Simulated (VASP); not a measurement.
# Al in VASP: single point with PBE

Aim: the single point of Al with PBE.

Program: VASP 6.6.1. These are calculated values, not measurements. Logs are shortened: lines on timing, memory, paths and dates and some standing lists are left out, and cuts for length are marked.

## (1) The cell of the first run

The cell holds a slab with vacuum, 8 atoms: a = 4.227 Å, b = 4.227 Å, c = 29.105 Å, α = 90.00°, β = 90.00°, γ = 90.00°.

## (2) Single point, PBE

INCAR

```
  PREC = Accurate
  ENCUT = 400
  EDIFF = 1E-6
  ISMEAR = 1
  SIGMA = 0.1
  LREAL = False
  LASPH = True
  NELM = 120
  ALGO = Normal
  ISIF = 2
  LWAVE = False
  LCHARG = False
  LDIPOL = True
  IDIPOL = 3
  DIPOL = 0.5 0.5 0.701
  GGA = PE
  NBANDS = 22
  GGA_COMPAT = False
  NELMDL = -8
```

KPOINTS

```
Automatic mesh
0
Gamma
  8 8 1
```

POSCAR

```
Al
1.0
    4.2272125028      0.0000000000      0.0000000000
    0.0000000000      4.2272125028      0.0000000000
    0.0000000000      0.0000000000     29.1052355858
Al
8
Direct
    0.0000000000      0.0000000000      0.5918157551
    0.5000000000      0.5000000000      0.6022786614
    0.5000000000      1.0000000000      0.6671592064
    0.0000000000      0.5000000000      0.6671592064
    0.0000000000      1.0000000000      0.7350403416
    0.5000000000      0.5000000000      0.7361577589
    0.5000000000      1.0000000000      0.8050110436
    0.0000000000      0.5000000000      0.8050110436
```

Potentials or basis: VASP PAW PBE potentials, release 64 (Al).

Launch:

```sh
> cat potpaw_PBE.64/Al/POTCAR > POTCAR
> mpirun -np 1 vasp_std > vasp.out
```

OUTCAR:

```text
PREC = Accurate
   ENCUT = 400
   EDIFF = 1E-6
   ISMEAR = 1
   LREAL = False
   LASPH = True
   NELM = 120
   ISIF = 2
   GGA = PE
   NELMDL = -8

 ion  position               nearest neighbor table
   1  0.000  0.000  0.592-   2 3.00   2 3.00   2 3.00   2 3.00   4 3.05   4 3.05   3 3.05   3 3.05

   2  0.500  0.500  0.602-   3 2.83   4 2.83   3 2.83   4 2.83   1 3.00   1 3.00   1 3.00   1 3.00

   3  0.500  0.000  0.667-   2 2.83   2 2.83   5 2.89   5 2.89   6 2.92   6 2.92   4 2.99   4 2.99
                             4 2.99   4 2.99   1 3.05   1 3.05
   4  0.000  0.500  0.667-   2 2.83   2 2.83   5 2.89   5 2.89   6 2.92   6 2.92   3 2.99   3 2.99
                             3 2.99   3 2.99   1 3.05   1 3.05
   5  0.000  0.000  0.735-   3 2.89   4 2.89   4 2.89   3 2.89   7 2.94   8 2.94   8 2.94   7 2.94
                             6 2.99   6 2.99   6 2.99   6 2.99
   6  0.500  0.500  0.736-   7 2.91   8 2.91   7 2.91   8 2.91   3 2.92   3 2.92   4 2.92   4 2.92
                             5 2.99   5 2.99   5 2.99   5 2.99
   7  0.500  0.000  0.805-   6 2.91   6 2.91   5 2.94   5 2.94   8 2.99   8 2.99   8 2.99   8 2.99

   8  0.000  0.500  0.805-   6 2.91   6 2.91   5 2.94   5 2.94   7 2.99   7 2.99   7 2.99   7 2.99

  LATTYP: Found a simple tetragonal cell.
 ALAT       =     4.2272125028
 C/A-ratio  =     6.8852075846

  Lattice vectors:

 A1 = (   4.2272125028,   0.0000000000,   0.0000000000)
 A2 = (   0.0000000000,   4.2272125028,   0.0000000000)
 A3 = (   0.0000000000,   0.0000000000,  29.1052355858)

Analysis of symmetry for initial positions (statically):
=====================================================================
 Subroutine PRICEL returns:
 Original cell was already a primitive cell.

 Routine SETGRP: Setting up the symmetry group for a
 simple tetragonal supercell.

 Subroutine GETGRP returns: Found  8 space group operations
 (whereof  8 operations were pure point group operations)
 out of a pool of 16 trial point group operations.

The static configuration has the point symmetry C_4v.

Analysis of symmetry for dynamics (positions and initial velocities):
=====================================================================
 Subroutine PRICEL returns:
 Original cell was already a primitive cell.

 Routine SETGRP: Setting up the symmetry group for a
 simple tetragonal supercell.

 Subroutine GETGRP returns: Found  8 space group operations
 (whereof  8 operations were pure point group operations)
 out of a pool of 16 trial point group operations.

The dynamic configuration has the point symmetry C_4v.

 Subroutine INISYM returns: Found  8 space group operations
 (whereof  8 operations are pure point group operations),
 and found     1 'primitive' translations

----------------------------------------------------------------------------------------

                                     Primitive cell

  volume of cell :     520.0909

  direct lattice vectors                    reciprocal lattice vectors
     4.227212503  0.000000000  0.000000000     0.236562510  0.000000000  0.000000000
     0.000000000  4.227212503  0.000000000     0.000000000  0.236562510  0.000000000
     0.000000000  0.000000000 29.105235586     0.000000000  0.000000000  0.034358080

  length of vectors
     4.227212503  4.227212503 29.105235586     0.236562510  0.236562510  0.034358080

  position of ions in fractional coordinates (direct lattice)
     0.000000000  0.000000000  0.591815755
     0.500000000  0.500000000  0.602278661
     0.500000000  0.000000000  0.667159206
     0.000000000  0.500000000  0.667159206
     0.000000000  0.000000000  0.735040342
     0.500000000  0.500000000  0.736157759
     0.500000000  0.000000000  0.805011044
     0.000000000  0.500000000  0.805011044

  ion indices of the primitive-cell ions
   primitive index   ion index
                 1           1
                 2           2
                 3           3
                 4           4
                 5           5
                 6           6
                 7           7
                 8           8

----------------------------------------------------------------------------------------

 KPOINTS: Automatic mesh

Automatic generation of k-mesh.
 Grid dimensions read from file:
 generate k-points for:    8    8    1

 Generating k-lattice:

  Cartesian coordinates                     Fractional coordinates (reciprocal lattice)
     0.029570314  0.000000000  0.000000000     0.125000000  0.000000000  0.000000000
     0.000000000  0.029570314  0.000000000     0.000000000  0.125000000  0.000000000
     0.000000000  0.000000000  0.034358080     0.000000000  0.000000000  1.000000000

  Length of vectors
     0.029570314  0.029570314  0.034358080

  Shift w.r.t. Gamma in fractional coordinates (k-lattice)
     0.000000000  0.000000000  0.000000000

 Subroutine IBZKPT returns following result:
 ===========================================

 Found     15 irreducible k-points:

 Following reciprocal coordinates:
            Coordinates               Weight
  0.000000  0.000000  0.000000      1.000000
  0.125000  0.000000  0.000000      4.000000
  0.250000  0.000000  0.000000      4.000000
  0.375000  0.000000  0.000000      4.000000
  0.500000  0.000000  0.000000      2.000000
  0.125000  0.125000  0.000000      4.000000
  0.250000  0.125000  0.000000      8.000000
  0.375000  0.125000  0.000000      8.000000
  0.500000  0.125000  0.000000      4.000000
  0.250000  0.250000  0.000000      4.000000
  0.375000  0.250000  0.000000      8.000000
  0.500000  0.250000  0.000000      4.000000
  0.375000  0.375000  0.000000      4.000000
  0.500000  0.375000  0.000000      4.000000
  0.500000  0.500000  0.000000      1.000000
   k-points           NKPTS =     15   k-points in BZ     NKDIM =     15   number of bands    NBANDS=     22
   number of dos      NEDOS =    301   number of ions     NIONS =      8
   total plane-waves  NPLWV = 150528
   dimension x,y,z NGX =    28 NGY =   28 NGZ =  192
   dimension x,y,z NGXF=    56 NGYF=   56 NGZF=  384
   ions per type =               8
   NGX,Y,Z   is equivalent  to a cutoff of  11.01, 11.01, 10.97 a.u.
   NGXF,Y,Z  is equivalent  to a cutoff of  22.02, 22.02, 21.93 a.u.
 SYSTEM =  unknown system
   PREC   = accura    normal or accurate (medium, high low for compatibility)
   ISTART =      0    job   : 0-new  1-cont  2-samecut
   ICHARG =      2    charge: 1-file 2-atom 10-const
   ISPIN  =      1    spin polarized calculation?
   LNONCOLLINEAR =      F non collinear calculations
   LSORBIT =      F    spin-orbit coupling
   LASPH  =      T    aspherical Exc in radial PAW
   ENCUT  =  400.0 eV  29.40 Ry    5.42 a.u.   6.89  6.89 47.46*2*pi/ulx,y,z
   NELM   =    120;   NELMIN=  2; NELMDL= -8     # of ELM steps
   EDIFF  = 0.1E-05   stopping-criterion for ELM
   LREAL  =      F    real-space projection
   EDIFFG = 0.1E-04   stopping-criterion for IOM
   NSW    =      0    number of steps for IOM
   IBRION =     -1    ionic relax: 0-MD 1-quasi-New 2-CG
   NFREE  =      0    steps in history (QN), initial steepest desc. (CG)
   ISIF   =      2    stress and relaxation
   ISYM   =      2    0-nonsym 1-usesym 2-fastsym
   POTIM  = 0.5000    time-step for ionic-motion
   TEBEG  =    0.0;   TEEND  =   0.0 temperature during run
   PSTRESS=    0.0 pullay stress
   NELECT =      24.0000    total number of electrons
   NUPDOWN=      -1.0000    fix difference up-down
   EMIN   =  10.00;   EMAX   =-10.00  energy-range for DOS
   EFERMI =   0.00;   METHOD = LEGACY
   ISMEAR =     1;   SIGMA  =   0.10  broadening in eV -4-tet -1-fermi 0-gaus
   EFERMI_NEDOS =   21; number of points for ismear=-14 and -15
   IALGO  =     38    algorithm
   IMIX   =      4    mixing-type and parameters
     AMIX     =   0.40;   BMIX     =  1.00
     AMIX_MAG =   1.60;   BMIX_MAG =  1.00
  volume/ion in A,a.u.               =      65.01       438.72
  Fermi-wavevector in a.u.,A,eV,Ry     =   0.587199  1.109646  4.691329  0.344803
  Thomas-Fermi vector in A             =   1.633980
   LORBIT       =      0    0 simple, 1 ext, 2 COOP (PROOUT), +10 PAW based schemes
   GGA     = PE    functional components
   LHFCALC =     F    Hartree Fock is set to
   AEXX    =    0.0000 exact exchange contribution
   IVDW    =     0    specifies the selected vdW correction
   LEPSILON=     F    determine dielectric tensor
   LRPA    =     F    only Hartree local field effects (RPA)
 non-spin polarized calculation
 Methfessel and Paxton  Order N= 1 SIGMA  =   0.10
  energy-cutoff  :      400.00
  volume of cell :      520.09
 maximum number of plane-waves:      9498
 NGX is ok and might be reduce to    28

 dipolmoment           0.000000      0.000000     -0.001516 electrons x Angstroem

 number of electron      24.0000001 magnetization

 dipolmoment           0.000000      0.000000      0.002761 electrons x Angstroem

 Free energy of the ion-electron system (eV)
  ---------------------------------------------------
  ext. energy  EPLUGINS =         0.00000000
  ---------------------------------------------------
  free energy    TOTEN  =       -27.41500843 eV

  energy without entropy =      -27.41129119  energy(sigma->0) =      -27.41376935

 E-fermi :  -1.1329     XC(G=0):  -3.4251

 val. band max:       -1.1510162858   @ k =   0.0000   0.0000   0.0000
 cond. band min:      -1.1285258465   @ k =   0.5000   0.2500   0.0000
 fundamental gap:      0.0224904393
 Fermi energy:        -1.1329455657

 k-point     1 :       0.0000    0.0000    0.0000
  band No.  band energies     occupation
      1     -11.2279      2.00000
      2      -9.7826      2.00000
      3      -7.6680      2.00000
      4      -4.9066      2.00000
      5      -3.6390      2.00000
      6      -3.6390      2.00000
[... 14 lines left out ...]
     21       2.4583      0.00000
     22       3.1771      0.00000
[... 327 lines left out ...]
  band No.  band energies     occupation
      1      -7.2455      2.00000
      2      -7.1539      2.00000
      3      -7.1539      2.00000
      4      -7.0639      2.00000
      5      -5.8379      2.00000
      6      -5.7445      2.00000
[... 14 lines left out ...]
     21       4.6044      0.00000
     22       4.8303      0.00000

------------------------ aborting loop because EDIFF is reached ----------------------------------------

 vacuum level on the upper side and lower side of the slab       (xc-potential included)        -0.078        -0.104

  FORCE on cell =-STRESS in cart. coord.  units (eV):
  Direction    XX          YY          ZZ          XY          YZ          ZX
  --------------------------------------------------------------------------------------
  -------------------------------------------------------------------------------------
  Total       -8.5210781     -8.5210781     -0.3201173      0.0000000      0.0000000      0.0000000
  in kB      -26.2497908    -26.2497908     -0.9861442      0.0000000      0.0000000      0.0000000
  external PRESSURE =     -17.8285753 kB  Pullay stress =       0.0000000 kB

 VOLUME and BASIS-vectors are now :
 -----------------------------------------------------------------------------
  energy-cutoff  :      400.00
  volume of cell :      520.09
      direct lattice vectors                 reciprocal lattice vectors
     4.227212503  0.000000000  0.000000000     0.236562510  0.000000000  0.000000000
     0.000000000  4.227212503  0.000000000     0.000000000  0.236562510  0.000000000
     0.000000000  0.000000000 29.105235586     0.000000000  0.000000000  0.034358080

 POSITION                                       TOTAL-FORCE (eV/Angst)
 -----------------------------------------------------------------------------------
      0.00000      0.00000     17.22494         0.000000     -0.000000      0.340827
      2.11361      2.11361     17.52946         0.000000     -0.000000     -0.312559
      2.11361      0.00000     19.41783        -0.000000     -0.000000      0.001947
      0.00000      2.11361     19.41783        -0.000000     -0.000000      0.001947
      0.00000      0.00000     21.39352        -0.000000     -0.000000      0.049199
      2.11361      2.11361     21.42605        -0.000000     -0.000000     -0.042043
      2.11361      0.00000     23.43004        -0.000000     -0.000000     -0.019659
      0.00000      2.11361     23.43004        -0.000000      0.000000     -0.019659
 -----------------------------------------------------------------------------------
    total drift:                               -0.000000     -0.000000     -0.000032

  FREE ENERGIE OF THE ION-ELECTRON SYSTEM (eV)
  ---------------------------------------------------
  free  energy   TOTEN  =       -27.4150084349 eV

  energy  without entropy=      -27.4112911852  energy(sigma->0) =      -27.41376935

 vacuum level on the upper side and lower side of the slab         3.134         3.107
```

It took 3.4 min on 1 thread of Intel Xeon (Emerald Rapids), shared host; peak memory 0.4 GiB.

Results:

```
Free energy            : -27.4150 eV
Largest force          : 0.341 eV/Å
Band gap on the k mesh : zero (bands 12 and 13 overlap by 1.01 eV)
```

Forces on the atoms (eV/Å):
```
Al   0.000  0.000  0.341
Al   0.000  0.000 -0.313
Al   0.000  0.000  0.002
Al   0.000  0.000  0.002
Al   0.000  0.000  0.049
Al   0.000  0.000 -0.042
Al   0.000  0.000 -0.020
Al   0.000  0.000 -0.020
```

The gap in the log of VASP goes by the Fermi energy; the results here count the filled bands.